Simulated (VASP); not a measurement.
# Ru (P6_3/mmc) in VASP: a series of runs

Ru is run at these levels: PBEsol; tasks: single point.

Program: VASP 6.6.1. These are calculated values, not measurements. Logs are shortened: lines on timing, memory, paths and dates and some standing lists are left out, and cuts for length are marked.

### 1 The cell of the first run

It takes space group P6_3/mmc (No. 194, hexagonal). Conventional cell: a = 2.706 Å, b = 2.706 Å, c = 3.854 Å, α = 90.00°, β = 90.00°, γ = 120.00°. Within 3.3 Å of Ru (site symmetry -6m2) lie 12 Ru at 2.48 to 2.71 Å.

### 2 Single point, PBEsol (strain -0.1000 x Voigt [0, 0, 1, 0, 0, 0])

File INCAR:

```
SYSTEM = Ru
PREC = Accurate
ENCUT = 520
EDIFF = 1E-7
ISMEAR = 0
SIGMA = 0.15
LREAL = .False.
LASPH = .True.
NELM = 100
ALGO = Fast
ISIF = 2
LWAVE = .False.
LCHARG = .False.
GGA = PS
NBANDS = 21
```

File KPOINTS:

```
Automatic mesh
0
Gamma
  24 24 12
  0 0 0
```

File POSCAR:

```
Ru
1.0
    2.7057993342      0.0000000000      0.0000000000
   -1.3528996671      2.3432909610      0.0000000000
    0.0000000000      0.0000000000      3.8537100000
Ru
2
Direct
    0.3333333333      0.6666666667      0.2500000000
    0.6666666667      0.3333333333      0.7500000000
```

Potentials or basis: VASP PAW PBE potentials, release 64 (Ru_pv).

Started as:

```console
cat potpaw_PBE.64/Ru_pv/POTCAR > POTCAR
mpirun -np 1 vasp_std > vasp.out
```

OUTCAR:

```text
SYSTEM = Ru
   PREC = Accurate
   ENCUT = 520
   EDIFF = 1E-7
   ISMEAR = 0
   LREAL = .False.
   LASPH = .True.
   NELM = 100
   ISIF = 2
   GGA = PS

 ion  position               nearest neighbor table
   1  0.333  0.667  0.250-   2 2.48   2 2.48   2 2.48   2 2.48   2 2.48   2 2.48
   2  0.667  0.333  0.750-   1 2.48   1 2.48   1 2.48   1 2.48   1 2.48   1 2.48

  LATTYP: Found a hexagonal cell.
 ALAT       =     2.7057993342
 C/A-ratio  =     1.4242408708

  Lattice vectors:

 A1 = (   2.7057993342,   0.0000000000,   0.0000000000)
 A2 = (  -1.3528996671,   2.3432909610,   0.0000000000)
 A3 = (   0.0000000000,   0.0000000000,   3.8537100000)

Analysis of symmetry for initial positions (statically):
=====================================================================
 Subroutine PRICEL returns:
 Original cell was already a primitive cell.

 Routine SETGRP: Setting up the symmetry group for a
 hexagonal supercell.

 Subroutine GETGRP returns: Found 24 space group operations
 (whereof 12 operations were pure point group operations)
 out of a pool of 24 trial point group operations.

The static configuration has the point symmetry D_3d.
 The point group associated with its full space group is D_6h.

Analysis of symmetry for dynamics (positions and initial velocities):
=====================================================================
 Subroutine PRICEL returns:
 Original cell was already a primitive cell.

 Routine SETGRP: Setting up the symmetry group for a
 hexagonal supercell.

 Subroutine GETGRP returns: Found 24 space group operations
 (whereof 12 operations were pure point group operations)
 out of a pool of 24 trial point group operations.

The dynamic configuration has the point symmetry D_3d.
 The point group associated with its full space group is D_6h.

 Subroutine INISYM returns: Found 24 space group operations
 (whereof 12 operations are pure point group operations),
 and found     1 'primitive' translations

----------------------------------------------------------------------------------------

                                     Primitive cell

  volume of cell :      24.4344

  direct lattice vectors                    reciprocal lattice vectors
     2.705799334  0.000000000  0.000000000     0.369576556  0.213375124  0.000000000
    -1.352899667  2.343290961  0.000000000     0.000000000  0.426750249  0.000000000
     0.000000000  0.000000000  3.853710000     0.000000000  0.000000000  0.259490206

  length of vectors
     2.705799334  2.705799334  3.853710000     0.426750249  0.426750249  0.259490206

  position of ions in fractional coordinates (direct lattice)
     0.333333333  0.666666667  0.250000000
     0.666666667  0.333333333  0.750000000
[... 79 lines left out ...]
   EDIFFG = 0.1E-05   stopping-criterion for IOM
   NSW    =      0    number of steps for IOM
   IBRION =     -1    ionic relax: 0-MD 1-quasi-New 2-CG
   NFREE  =      0    steps in history (QN), initial steepest desc. (CG)
   ISIF   =      2    stress and relaxation
   ISYM   =      2    0-nonsym 1-usesym 2-fastsym
   POTIM  = 0.5000    time-step for ionic-motion
   TEBEG  =    0.0;   TEEND  =   0.0 temperature during run
   PSTRESS=    0.0 pullay stress
   NELECT =      28.0000    total number of electrons
   NUPDOWN=      -1.0000    fix difference up-down
   EMIN   =  10.00;   EMAX   =-10.00  energy-range for DOS
   EFERMI =   0.00;   METHOD = LEGACY
   ISMEAR =     0;   SIGMA  =   0.15  broadening in eV -4-tet -1-fermi 0-gaus
   EFERMI_NEDOS =   21; number of points for ismear=-14 and -15
   IALGO  =     68    algorithm
   IMIX   =      4    mixing-type and parameters
     AMIX     =   0.40;   BMIX     =  1.00
     AMIX_MAG =   1.60;   BMIX_MAG =  1.00
  volume/ion in A,a.u.               =      12.22        82.45
  Fermi-wavevector in a.u.,A,eV,Ry     =   1.713144  3.237373 39.931232  2.934863
  Thomas-Fermi vector in A             =   2.790942
   LORBIT       =      0    0 simple, 1 ext, 2 COOP (PROOUT), +10 PAW based schemes
   GGA     = PS    functional components
   LHFCALC =     F    Hartree Fock is set to
   AEXX    =    0.0000 exact exchange contribution
   IVDW    =     0    specifies the selected vdW correction
   LEPSILON=     F    determine dielectric tensor
   LRPA    =     F    only Hartree local field effects (RPA)
 non-spin polarized calculation
 RMM-DIIS sequential band-by-band and
 Gauss-broadening in eV      SIGMA  =   0.15
  energy-cutoff  :      520.00
  volume of cell :       24.43
 maximum number of plane-waves:       672
 NGX is ok and might be reduce to    20

 number of electron      28.0000008 magnetization

 Free energy of the ion-electron system (eV)
  ---------------------------------------------------
  ext. energy  EPLUGINS =         0.00000000
  ---------------------------------------------------
  free energy    TOTEN  =       -19.75812717 eV

  energy without entropy =      -19.74396080  energy(sigma->0) =      -19.75104399

 E-fermi :  14.7869     XC(G=0): -14.9272

 val. band max:       14.7822443469   @ k =   0.2083   0.1667   0.0000
 cond. band min:      14.7889096814   @ k =   0.2500   0.1250   0.0833
 fundamental gap:      0.0066653345
 Fermi energy:        14.7869053435

 k-point     1 :       0.0000    0.0000    0.0000
  band No.  band energies     occupation
      1     -29.5204      2.00000
      2     -28.1951      2.00000
      3     -28.1951      2.00000
      4     -27.8048      2.00000
      5     -27.8048      2.00000
      6     -27.5920      2.00000
[... 565 lines left out ...]
     20      26.9706      0.00000
     21      27.0849      0.00000

 [... further k-points ...]

------------------------ aborting loop because EDIFF is reached ----------------------------------------

  FORCE on cell =-STRESS in cart. coord.  units (eV):
  Direction    XX          YY          ZZ          XY          YZ          ZX
  --------------------------------------------------------------------------------------
  -------------------------------------------------------------------------------------
  Total        3.5350085      3.5350085     13.0744075     -0.0000000      0.0000000     -0.0000000
  in kB      231.7929455    231.7929455    857.2979102     -0.0000000      0.0000000     -0.0000000
  external PRESSURE =     440.2946004 kB  Pullay stress =       0.0000000 kB

 VOLUME and BASIS-vectors are now :
 -----------------------------------------------------------------------------
  energy-cutoff  :      520.00
  volume of cell :       24.43
      direct lattice vectors                 reciprocal lattice vectors
     2.705799334  0.000000000  0.000000000     0.369576556  0.213375124  0.000000000
    -1.352899667  2.343290961  0.000000000     0.000000000  0.426750249  0.000000000
     0.000000000  0.000000000  3.853710000     0.000000000  0.000000000  0.259490206

 POSITION                                       TOTAL-FORCE (eV/Angst)
 -----------------------------------------------------------------------------------
     -0.00000      1.56219      0.96343         0.000000     -0.000000      0.000000
      1.35290      0.78110      2.89028        -0.000000      0.000000      0.000000
 -----------------------------------------------------------------------------------
    total drift:                               -0.000000      0.000000     -0.000000

  FREE ENERGIE OF THE ION-ELECTRON SYSTEM (eV)
  ---------------------------------------------------
  free  energy   TOTEN  =       -19.7581271722 eV

  energy  without entropy=      -19.7439607988  energy(sigma->0) =      -19.75104399
```

OSZICAR:

```text
N       E                     dE             d eps       ncg     rms          rms(c)
DAV:   1     0.288401654229E+03    0.28840E+03   -0.17482E+04 17974   0.151E+03
DAV:   2    -0.151281137544E+02   -0.30353E+03   -0.29405E+03 18352   0.452E+02
DAV:   3    -0.210940406113E+02   -0.59659E+01   -0.59362E+01 21104   0.711E+01
DAV:   4    -0.211367355632E+02   -0.42695E-01   -0.42623E-01 22165   0.582E+00
DAV:   5    -0.211372550521E+02   -0.51949E-03   -0.51577E-03 20113   0.583E-01    0.253E+01
RMM:   6    -0.198900972445E+02    0.12472E+01   -0.24573E+00 18704   0.133E+01    0.835E+00
RMM:   7    -0.197676345219E+02    0.12246E+00   -0.46607E-01 19912   0.523E+00    0.150E+00
RMM:   8    -0.197579148416E+02    0.97197E-02   -0.33478E-02 20412   0.175E+00    0.425E-01
RMM:   9    -0.197580960655E+02   -0.18122E-03   -0.35394E-03 20709   0.522E-01    0.776E-02
RMM:  10    -0.197581245653E+02   -0.28500E-04   -0.47263E-04 21202   0.179E-01    0.425E-02
RMM:  11    -0.197581273028E+02   -0.27375E-05   -0.11408E-04 21926   0.779E-02    0.142E-02
RMM:  12    -0.197581270397E+02    0.26308E-06   -0.20078E-05 22644   0.331E-02    0.384E-03
RMM:  13    -0.197581270384E+02    0.13092E-08   -0.18458E-06 20370   0.922E-03    0.331E-03
RMM:  14    -0.197581271815E+02   -0.14307E-06   -0.48182E-07 18282   0.627E-03    0.476E-04
RMM:  15    -0.197581271722E+02    0.93482E-08   -0.83738E-08 14129   0.239E-03
   1 F= -.19758127E+02 E0= -.19751044E+02  d E =-.141664E-01
```

Run time: 86 s. Hardware: 1 thread of Intel Xeon 6975P-C (Granite Rapids), shared host; peak memory 0.27 GiB.

What came out:

```
Free energy            : -19.7581 eV
Pressure               : 44.0 GPa
Band gap on the k mesh : zero (bands 14 and 15 overlap by 3.38 eV)
```

Caveat: the cell differs from its parent crystal (strain -0.1000 x Voigt [0, 0, 1, 0, 0, 0]); the stress differs along the axes, from 23 to 86 GPa; the PAW data sets were made with another functional, which shifts forces and pressure a little.

### 3 Single point, PBEsol (strain -0.0750 x Voigt [0, 0, 1, 0, 0, 0])

File INCAR:

```
SYSTEM = Ru
PREC     = Accurate       ! precision mode
ENCUT    = 520            ! plane-wave cutoff, eV
EDIFF    = 1E-7           ! SCF threshold, eV
ISMEAR   = 0              ! smearing method
SIGMA    = 0.15           ! smearing width, eV
LREAL    = .FALSE.        ! projectors in reciprocal space
LASPH    = .TRUE.         ! aspherical terms in the spheres
NELM     = 100            ! most SCF steps
ALGO     = Fast           ! electronic algorithm
ISIF     = 2              ! what is computed and relaxed
LWAVE    = .FALSE.        ! write WAVECAR
LCHARG   = .TRUE.         ! write CHGCAR
GGA      = PS             ! functional
LELF     = .TRUE.         ! ELF
LVHAR    = .TRUE.       
NBANDS   = 21             ! bands
```

File KPOINTS:

```
Automatic mesh
0
G
  24 24 12
  0 0 0
```

Edit POSCAR of step 2 so:

```diff
@@ -4,3 +4,3 @@
    -1.3528996671      2.3432909610      0.0000000000
-    0.0000000000      0.0000000000      3.8537100000
+    0.0000000000      0.0000000000      3.9607575000
 Ru
```

Potentials or basis: VASP PAW PBE potentials, release 64 (Ru_pv).

Started as:

```console
cat potpaw_PBE.64/Ru_pv/POTCAR > POTCAR
mpirun -np 1 vasp_std > vasp.out
```

Run time: 82 s. Hardware: 1 thread of Intel Xeon 6975P-C (Granite Rapids), shared host; peak memory 0.27 GiB.

Results (log left out):

* Free energy: -20.0596 eV
* Pressure: 27.7 GPa
* Band gap on the k mesh: zero (bands 14 and 15 overlap by 3.45 eV)

Stress tensor (GPa, compression positive):
```
13.03  0.00  0.00
 0.00 13.03  0.00
 0.00  0.00 56.97
```

Levels at points of the mesh, in eV from the Fermi level:
| k point | band 11 | band 12 | band 13 | band 14 | band 15 | band 16 | band 17 | band 18 |
| --- | --- | --- | --- | --- | --- | --- | --- | --- |
| (0.00, 0.00, 0.00) | -2.26 | -2.26 | -2.10 | -2.10 | -1.95 | 1.29 | 1.29 | 2.34 |
| (0.50, 0.00, 0.00) | -2.27 | -1.80 | -1.24 | 1.06 | 1.76 | 2.55 | 4.23 | 6.36 |
| (0.00, 0.00, 0.50) | -3.52 | -3.52 | -2.53 | -2.53 | 0.73 | 0.73 | 0.73 | 0.73 |
| (0.50, 0.00, 0.50) | -1.56 | -1.56 | 0.40 | 0.40 | 1.51 | 1.51 | 3.54 | 3.54 |

Caveat: the cell differs from its parent crystal (strain -0.0750 x Voigt [0, 0, 1, 0, 0, 0]); the stress differs along the axes, from 13 to 57 GPa; the PAW data sets were made with another functional, which shifts forces and pressure a little.
